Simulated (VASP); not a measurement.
# H3C2N in VASP: a series of runs, part 2 of 2

VASP 6.6.1. Earlier steps stand in the parts before.

### Step 3. Single point, r2SCAN+D3(BJ)

Input file POSCAR:

```
H3C2N
1.0
    8.0517480000      0.0000000000      0.0000000000
    0.0000000000      8.0517480000      0.0000000000
    0.0000000000      0.0000000000      8.0517480000
C N H
12 6 18
Direct
    0.3078461969      0.2680039167      0.4548329133
    0.4099234104      0.3790357075      0.5553576689
    0.5538921486      0.8612043000      0.4689664903
    0.6641415007      0.7679202081      0.3741051012
    0.8778839079      0.3027292956      0.5790295474
    0.8281307363      0.1686714487      0.6800635092
    0.4743069455      0.7986464554      0.9148945049
    0.4601112702      0.9437826420      1.0233057468
    0.7875805353      0.4344025670     -0.0202440514
    0.8970847076      0.3471047529      0.0914956603
    0.1593442815      0.7097092457      0.2935387446
    0.1294253124      0.6939114339      0.4757476265
    0.4977304307      0.4737480607      0.6231938704
    0.7560221706      0.6970908677      0.2863477595
    0.7871706864      0.0553296005      0.7701060689
    0.4537275633      1.0537960204      1.1167885532
    0.9796382102      0.2746981152      0.1779613570
    0.0919551879      0.6721273443      0.6162140196
    0.2073587002      0.3436272472      0.4140467387
    0.3808613980      0.2111715369      0.3512405008
    0.2766355827      0.1712423191      0.5594561578
    0.6209955900      0.9201977012      0.5742479770
    0.4662838430      0.9277364369      0.3793337794
    0.4686187397      0.7759557304      0.5493341322
    0.9907662286      0.3666160441      0.6320615101
    0.8970350289      0.2575465601      0.4450462185
    0.7756328191      0.3799547626      0.5762848018
    0.5888410815      0.8147795982      0.8387247092
    0.5048593175      0.6796909193      0.9836746008
    0.3801658969      0.8200952141      0.8276215301
    0.8690286879      0.4568076398     -0.1321452187
    0.6758284040      0.3670507323     -0.0409724696
    0.7560966886      0.5479679692      0.0486726609
    0.2898004259      0.6728849437      0.2677555234
    0.0729531029      0.6163133769      0.2211942053
    0.1560779100      0.8503495142      0.2566771836
```

Input file INCAR.step1:

```
  ALGO = Normal
  EDIFF = 1E-5
  ENCUT = 580
  GGA = PE
  GGA_COMPAT = F
  ISMEAR = -1
  LASPH = T
  LCHARG = F
  LREAL = Auto
  LWAVE = T
  NBANDS = 72
  NELM = 120
  PREC = Accurate
  SIGMA = 0.05
```

Input file INCAR.step2:

```
  ALGO = Normal
  EDIFF = 1E-6
  ENCUT = 580
  GGA_COMPAT = F
  ISIF = 2
  ISMEAR = -1
  ISTART = 1
  IVDW = 12
  LASPH = T
  LCHARG = T
  LELF = T
  LMIXTAU = T
  LREAL = Auto
  LVHAR = T
  LWAVE = F
  METAGGA = R2SCAN
  NBANDS = 72
  NELM = 120
  PREC = Accurate
  SIGMA = 0.05
  VDW_A1 = 0.49484001
  VDW_A2 = 5.73083694
  VDW_S6 = 1.0
  VDW_S8 = 0.78981345
```

Input file KPOINTS:

```
k-points
0
Gamma
  1 1 1
```

Potentials or basis: VASP PAW PBE potentials, release 64 (C, N, H).

Run with:

```bash
cat potpaw_PBE.64/C/POTCAR potpaw_PBE.64/N/POTCAR potpaw_PBE.64/H/POTCAR > POTCAR
cp INCAR.step1 INCAR
mpirun -np 1 vasp_gam > vasp.out
cp INCAR.step2 INCAR
mpirun -np 1 vasp_gam > vasp.out
```

OUTCAR:

```text
EDIFF = 1E-6
   ENCUT = 580
   ISIF = 2
   ISMEAR = -1
   ISTART = 1
   IVDW = 12
   LASPH = T
   LREAL = Auto
   METAGGA = R2SCAN
   NELM = 120
   PREC = Accurate
 IVDW          = 12

 ion  position               nearest neighbor table
   1  0.308  0.268  0.455-  19 1.06  20 1.12  21 1.17   2 1.46
   2  0.410  0.379  0.555-  13 1.17   1 1.46
   3  0.554  0.861  0.469-  22 1.11  23 1.14  24 1.17   4 1.39
   4  0.664  0.768  0.374-  14 1.17   3 1.39
   5  0.878  0.303  0.579-  27 1.03  25 1.13  26 1.15   6 1.41
   6  0.828  0.169  0.680-  15 1.21   5 1.41
   7  0.474  0.799  0.915-  30 1.05  28 1.12  29 1.13   8 1.46
   8  0.460  0.944  0.023-  16 1.16   7 1.46
   9  0.788  0.434  0.980-  32 1.06  33 1.10  31 1.13  10 1.44
  10  0.897  0.347  0.091-  17 1.13   9 1.44
  11  0.159  0.710  0.294-  34 1.11  36 1.17  35 1.18  12 1.49
  12  0.129  0.694  0.476-  18 1.18  11 1.49
  13  0.498  0.474  0.623-   2 1.17
  14  0.756  0.697  0.286-   4 1.17
  15  0.787  0.055  0.770-   6 1.21
  16  0.454  0.054  0.117-   8 1.16
  17  0.980  0.275  0.178-  10 1.13
[... 17 lines left out ...]
  35  0.073  0.616  0.221-  11 1.18
  36  0.156  0.850  0.257-  11 1.17

  LATTYP: Found a simple cubic cell.
 ALAT       =     8.0517480000

  Lattice vectors:

 A1 = (   8.0517480000,   0.0000000000,   0.0000000000)
 A2 = (   0.0000000000,   8.0517480000,   0.0000000000)
 A3 = (   0.0000000000,   0.0000000000,   8.0517480000)

Analysis of symmetry for initial positions (statically):
=====================================================================
 Subroutine PRICEL returns:
 Original cell was already a primitive cell.

 Routine SETGRP: Setting up the symmetry group for a
 simple cubic supercell.

 Subroutine GETGRP returns: Found  1 space group operations
 (whereof  1 operations were pure point group operations)
 out of a pool of 48 trial point group operations.

The static configuration has the point symmetry C_1 .

Analysis of symmetry for dynamics (positions and initial velocities):
=====================================================================
 Subroutine PRICEL returns:
 Original cell was already a primitive cell.

 Routine SETGRP: Setting up the symmetry group for a
 simple cubic supercell.

 Subroutine GETGRP returns: Found  1 space group operations
 (whereof  1 operations were pure point group operations)
 out of a pool of 48 trial point group operations.

The dynamic configuration has the point symmetry C_1 .

 Subroutine INISYM returns: Found  1 space group operations
 (whereof  1 operations are pure point group operations),
 and found     1 'primitive' translations

----------------------------------------------------------------------------------------

                                     Primitive cell

  volume of cell :     522.0000

  direct lattice vectors                    reciprocal lattice vectors
     8.051748000  0.000000000  0.000000000     0.124196634  0.000000000  0.000000000
     0.000000000  8.051748000  0.000000000     0.000000000  0.124196634  0.000000000
     0.000000000  0.000000000  8.051748000     0.000000000  0.000000000  0.124196634

  length of vectors
     8.051748000  8.051748000  8.051748000     0.124196634  0.124196634  0.124196634

  position of ions in fractional coordinates (direct lattice)
     0.307846197  0.268003917  0.454832913
     0.409923410  0.379035708  0.555357669
     0.553892149  0.861204300  0.468966490
[... 101 lines left out ...]
  0.000000  0.000000  0.000000      1.000000
   k-points           NKPTS =      1   k-points in BZ     NKDIM =      1   number of bands    NBANDS=     72
   number of dos      NEDOS =    301   number of ions     NIONS =     36
   total plane-waves  NPLWV = 262144
   dimension x,y,z NGX =    64 NGY =   64 NGZ =   64
   dimension x,y,z NGXF=   128 NGYF=  128 NGZF=  128
   ions per type =              12   6  18
   NGX,Y,Z   is equivalent  to a cutoff of  13.21, 13.21, 13.21 a.u.
   NGXF,Y,Z  is equivalent  to a cutoff of  26.43, 26.43, 26.43 a.u.
 SYSTEM =  unknown system
   PREC   = accura    normal or accurate (medium, high low for compatibility)
   ISTART =      1    job   : 0-new  1-cont  2-samecut
   ICHARG =      0    charge: 1-file 2-atom 10-const
   ISPIN  =      1    spin polarized calculation?
   LNONCOLLINEAR =      F non collinear calculations
   LSORBIT =      F    spin-orbit coupling
   LASPH  =      T    aspherical Exc in radial PAW
   ENCUT  =  580.0 eV  42.63 Ry    6.53 a.u.  15.81 15.81 15.81*2*pi/ulx,y,z
   NELM   =    120;   NELMIN=  2; NELMDL=  0     # of ELM steps
   EDIFF  = 0.1E-05   stopping-criterion for ELM
   LREAL  =      T    real-space projection
   EDIFFG = 0.1E-04   stopping-criterion for IOM
   NSW    =      0    number of steps for IOM
   IBRION =     -1    ionic relax: 0-MD 1-quasi-New 2-CG
   NFREE  =      0    steps in history (QN), initial steepest desc. (CG)
   ISIF   =      2    stress and relaxation
   ISYM   =      2    0-nonsym 1-usesym 2-fastsym
   POTIM  = 0.5000    time-step for ionic-motion
   TEBEG  =    0.0;   TEEND  =   0.0 temperature during run
   PSTRESS=    0.0 pullay stress
   NELECT =      96.0000    total number of electrons
   NUPDOWN=      -1.0000    fix difference up-down
   EMIN   =  10.00;   EMAX   =-10.00  energy-range for DOS
   EFERMI =   0.00;   METHOD = LEGACY
   ISMEAR =    -1;   SIGMA  =   0.05  broadening in eV -4-tet -1-fermi 0-gaus
   EFERMI_NEDOS =   21; number of points for ismear=-14 and -15
   IALGO  =     38    algorithm
   IMIX   =      4    mixing-type and parameters
     AMIX     =   0.40;   BMIX     =  1.00
     AMIX_MAG =   1.60;   BMIX_MAG =  1.00
  volume/ion in A,a.u.               =      14.50        97.85
  Fermi-wavevector in a.u.,A,eV,Ry     =   0.930983  1.759303 11.792568  0.866729
  Thomas-Fermi vector in A             =   2.057429
   LORBIT       =      0    0 simple, 1 ext, 2 COOP (PROOUT), +10 PAW based schemes
   METAGGA = R2SCAN    functional components
   LHFCALC =     F    Hartree Fock is set to
   AEXX    =    0.0000 exact exchange contribution
   IVDW    =    12    specifies the selected vdW correction
   LEPSILON=     F    determine dielectric tensor
   LRPA    =     F    only Hartree local field effects (RPA)
 non-spin polarized calculation
  energy-cutoff  :      580.00
  volume of cell :      522.00
 maximum number of plane-waves:      8260
 NGX is ok and might be reduce to    64

 number of electron      96.0000007 magnetization

 Free energy of the ion-electron system (eV)
  ---------------------------------------------------
  ext. energy  EPLUGINS =         0.00000000
  ---------------------------------------------------
  free energy    TOTEN  =      -233.52054212 eV

  energy without entropy =     -233.52054212  energy(sigma->0) =     -233.52054212

 E-fermi :  -3.5390     XC(G=0):  -6.3823

 val. band max:       -4.7723242957   @ k =   0.0000   0.0000   0.0000
 cond. band min:       1.8442314961   @ k =   0.0000   0.0000   0.0000
 fundamental gap:      6.6165557918
 Fermi energy:        -3.5389762097

 k-point     1 :       0.0000    0.0000    0.0000
  band No.  band energies     occupation
      1     -21.1223      2.00000
      2     -20.9918      2.00000
      3     -20.8813      2.00000
      4     -20.7769      2.00000
      5     -20.6973      2.00000
      6     -20.3562      2.00000
[... 52 lines left out ...]
     59       3.0685      0.00000
     60       3.4211      0.00000
 [bands above 60 left out]

------------------------ aborting loop because EDIFF is reached ----------------------------------------

 Edisp (eV)   -0.80017

 E8    (eV) :    -0.1391

  FORCE on cell =-STRESS in cart. coord.  units (eV):
  Direction    XX          YY          ZZ          XY          YZ          ZX
  --------------------------------------------------------------------------------------
  -------------------------------------------------------------------------------------
  Total      -1.07026    -7.83338   -13.47941    -5.53330     1.39778     4.47695
  in kB      -3.28495   -24.04303   -41.37241   -16.98338     4.29021    13.74112
  external pressure =      -22.90 kB  Pullay stress =        0.00 kB

 VOLUME and BASIS-vectors are now :
 -----------------------------------------------------------------------------
  energy-cutoff  :      580.00
  volume of cell :      522.00
      direct lattice vectors                 reciprocal lattice vectors
     8.051748000  0.000000000  0.000000000     0.124196634  0.000000000  0.000000000
     0.000000000  8.051748000  0.000000000     0.000000000  0.124196634  0.000000000
     0.000000000  0.000000000  8.051748000     0.000000000  0.000000000  0.124196634

 POSITION                                       TOTAL-FORCE (eV/Angst)
 -----------------------------------------------------------------------------------
      2.47870      2.15790      3.66220         1.428646     -1.322573      2.555101
      3.30060      3.05190      4.47160         1.680165      1.395097     -0.137675
      4.45980      6.93420      3.77600        -2.932947     -0.447494      1.982333
      5.34750      6.18310      3.01220         1.916392     -1.621867     -1.820897
      7.06850      2.43750      4.66220         2.347288     -0.916511     -1.378873
      6.66790      1.35810      5.47570        -1.283992     -5.022259      3.882418
[... 28 lines left out ...]
      0.58740      4.96240      1.78100         1.107993      1.925818      1.122087
      1.25670      6.84680      2.06670        -0.548048     -2.153159      0.284483
 -----------------------------------------------------------------------------------
    total drift:                                0.003188      0.005021      0.000046

  FREE ENERGIE OF THE ION-ELECTRON SYSTEM (eV)
  ---------------------------------------------------
  free  energy   TOTEN  =      -234.3207156368 eV

  energy  without entropy=     -234.3207156368  energy(sigma->0) =     -234.32071564
```

Run time: 9.2 min. Hardware: 1 thread of Intel Xeon (Emerald Rapids), shared host; peak memory 0.63 GiB.

What came out:

| Item | Value |
| --- | --- |
| Free energy | -234.3207 eV |
| Pressure | -2.3 GPa |
| Largest force | 6.476 eV/Å |
| Band gap on the k mesh | 6.62 eV |
| Dispersion energy per atom | -0.022 eV |

Forces on the atoms (eV/Å):
```
C    1.429 -1.323  2.555
C    1.680  1.395 -0.138
C   -2.933 -0.447  1.982
C    1.916 -1.622 -1.821
C    2.347 -0.917 -1.379
C   -1.284 -5.022  3.882
C    2.715  0.637  0.936
C    0.718 -0.368  0.706
C    1.839  0.848  0.204
C   -3.031  1.619 -2.547
C   -0.011  0.299 -0.138
C   -0.941 -0.487  1.022
N   -1.132 -1.186 -0.477
N   -0.917  0.572  0.886
N    1.274  3.859 -3.155
N   -0.160 -0.307 -0.454
N    2.867 -2.196  2.881
N    0.890  0.473 -2.490
H   -1.077 -0.164 -0.444
H   -0.569  0.343  0.606
H   -0.300  0.919 -2.075
H   -0.276  0.805 -0.966
H    1.186  0.106  1.297
H    0.987  0.571 -1.394
H   -0.918 -0.434 -0.654
H    0.177  0.550  1.352
H   -1.614  1.992 -0.157
H   -0.261  0.234  0.498
H   -1.325  0.985 -0.691
H   -1.683 -1.208 -0.927
H   -1.281  0.212  0.571
H   -0.550 -0.658 -0.530
H    0.158  0.171 -0.542
H   -0.479 -0.026  0.193
H    1.108  1.926  1.122
H   -0.548 -2.153  0.284
```

Caveat: the k points lie up to 0.78 Å⁻¹ apart; the PAW data sets were made with another functional, which shifts forces and pressure a little.

### Step 4. Single point, r2SCAN+D3(BJ)

Input file POSCAR:

```
H3C2N
1.0
    8.0517480000      0.0000000000      0.0000000000
    0.0000000000      8.0517480000      0.0000000000
    0.0000000000      0.0000000000      8.0517480000
C N H
12 6 18
Direct
    0.3225013997      0.2563915314      0.4487224389
    0.3944360902      0.3854815128      0.5515448323
    0.5460553410      0.8572921060      0.4846897841
    0.6637068125      0.7840781902      0.3630888597
    0.8691032059      0.2992393701      0.5726210011
    0.8468720084      0.1376719689      0.6706618240
    0.4905891242      0.8182446843      0.8963892064
    0.4640234642      0.9313505589      1.0338873000
    0.7729998505      0.4534667503      0.0072903424
    0.8969108323      0.3464589304      0.0931474756
    0.1683982161      0.7121434998      0.3132487505
    0.1394479807      0.6947311317      0.4782439788
    0.4862298224      0.4690658476      0.6231069328
    0.7350701984      0.6934146474      0.2796535609
    0.7693360498      0.0561617179      0.7532401660
    0.4317075000      1.0317883769      1.1290343414
    1.0079550428      0.2876890832      0.1691185566
    0.1244947060      0.6728601044      0.6167604848
    0.2392648155      0.2843854527      0.3589034331
    0.4351477468      0.2162263399      0.3773466333
    0.2804359997      0.1375601919      0.5029218500
    0.6056821450      0.9664112687      0.5353247518
    0.4500637626      0.9193655837      0.4108673048
    0.4979912436      0.7621326450      0.5670818312
    0.9798120855      0.3548546229      0.6279878605
    0.8828269340      0.2975751352      0.4364518115
    0.7611763309      0.3705033988      0.5776882237
    0.6122894060      0.8060982534      0.8374454839
    0.4347751569      0.6916758945      0.9520541378
    0.3961996824      0.8255722857      0.8041732056
    0.7896421994      0.4611669416     -0.1240227588
    0.6548640121      0.4001863943      0.0303039787
    0.7772970540      0.5766325523      0.0482752317
    0.2974136796      0.6666502727      0.2869439034
    0.0703449735      0.6524670171      0.2346571204
    0.1529481549      0.8441769415      0.2661285475
```

Input file INCAR.step1:

```
PREC = Accurate
ENCUT = 580
ISMEAR = -1
SIGMA = 0.05
LREAL = Auto
LASPH = True
NELM = 120
NBANDS = 72
GGA = PE
ALGO = Normal
EDIFF = 1E-5
LWAVE = True
LCHARG = False
GGA_COMPAT = False
```

Input file INCAR.step2:

```
PREC = Accurate
ENCUT = 580
EDIFF = 1E-6
ISMEAR = -1
SIGMA = 0.05
LREAL = Auto
LASPH = True
NELM = 120
ALGO = Normal
ISIF = 2
LWAVE = False
LCHARG = False
METAGGA = R2SCAN
LMIXTAU = True
IVDW = 12
VDW_S6 = 1.0
VDW_S8 = 0.78981345
VDW_A1 = 0.49484001
VDW_A2 = 5.73083694
NBANDS = 72
ISTART = 1
GGA_COMPAT = False
```

Input file KPOINTS:

```
Automatic mesh
0
Gamma
  1 1 1
```

Run with:

```bash
cat potpaw_PBE.64/C/POTCAR potpaw_PBE.64/N/POTCAR potpaw_PBE.64/H/POTCAR > POTCAR
cp INCAR.step1 INCAR
mpirun -np 1 vasp_gam > vasp.out
cp INCAR.step2 INCAR
mpirun -np 1 vasp_gam > vasp.out
```

Run time: 8 min. Hardware: 1 thread of Intel Xeon (Emerald Rapids), shared host; peak memory 0.62 GiB.

Results (log left out):

- Free energy: -233.6915 eV
- Pressure: 1.2 GPa
- Largest force: 7.077 eV/Å
- Band gap on the k mesh: 6.50 eV
- Dispersion energy per atom: -0.022 eV

Forces in eV/Å, atoms in the order of the input:
```
C    3.264 -1.726  1.133
C   -0.463 -1.225 -0.283
C    0.764  0.838 -2.131
C   -2.081  0.296  2.043
C    2.238 -2.072  0.133
C    1.106  5.379 -4.465
C   -1.407 -3.147  2.075
C    0.740 -0.696 -2.603
C    1.090 -2.082  0.003
C    1.645  0.680  0.619
C    0.289  1.194 -4.604
C   -0.400  0.093  0.401
N    0.132  0.752  0.483
N    1.191 -0.386 -0.831
N   -1.919 -3.607  3.222
N   -0.304  1.129  1.618
N   -2.118  0.672 -1.343
N   -0.466 -0.366  3.142
H   -2.314  1.391 -2.066
H   -0.657  0.097  0.122
H    0.071  0.785  0.689
H    0.219 -0.235  0.999
H   -0.321 -0.570 -0.078
H    0.176  0.096  0.142
H   -0.292  0.570 -0.271
H    0.653 -1.049  0.335
H   -1.546  1.011  1.180
H   -0.121  0.155  0.704
H    1.695  1.490 -0.853
H   -0.661  0.974 -0.804
H    0.358 -0.525 -0.914
H   -1.171 -0.252  0.140
H    0.188  1.208  1.016
H   -0.930  0.271 -0.269
H    0.779 -0.286  0.597
H    0.571 -0.858  0.718
```

Stress tensor (GPa, compression positive):
```
 0.02  0.40 -1.09
 0.40 -0.20  1.35
-1.09  1.35  3.68
```

Levels at points of the mesh, in eV from the valence-band top:
| k point | band 46 | band 47 | band 48 | band 49 | band 50 | band 51 |
| --- | --- | --- | --- | --- | --- | --- |
| (0.00, 0.00, 0.00) | -0.10 | -0.03 | 0.00 | 6.50 | 7.25 | 7.33 |

Caveat: the k points lie up to 0.78 Å⁻¹ apart; the atoms stand as in a frame of molecular dynamics; the PAW data sets were made with another functional, which shifts forces and pressure a little.

### Step 5. The runs side by side

```csv
cell,gap on the mesh (eV),pressure (GPa),largest force (eV/Å)
"as given, atomic positions A",6.69,0.4,4.13
"as given, atomic positions B",6.62,-2.3,6.48
"as given, atomic positions C",6.50,1.2,7.08
```

Alike in all rows: task single point; level r2SCAN+D3(BJ); potentials or basis VASP PAW PBE potentials, release 64 (C, N, H); no spin polarisation; k mesh 1 × 1 × 1; cutoff (eV) 580; smearing fermi-dirac 0.05 eV.

Caveats: all runs use coarse meshes; the PAW data sets were made with another functional, which shifts forces and pressure a little; the atoms stand as in a frame of molecular dynamics (at least some runs).

Total energies depend on the potentials used, so only differences within one code and one set of settings carry meaning.
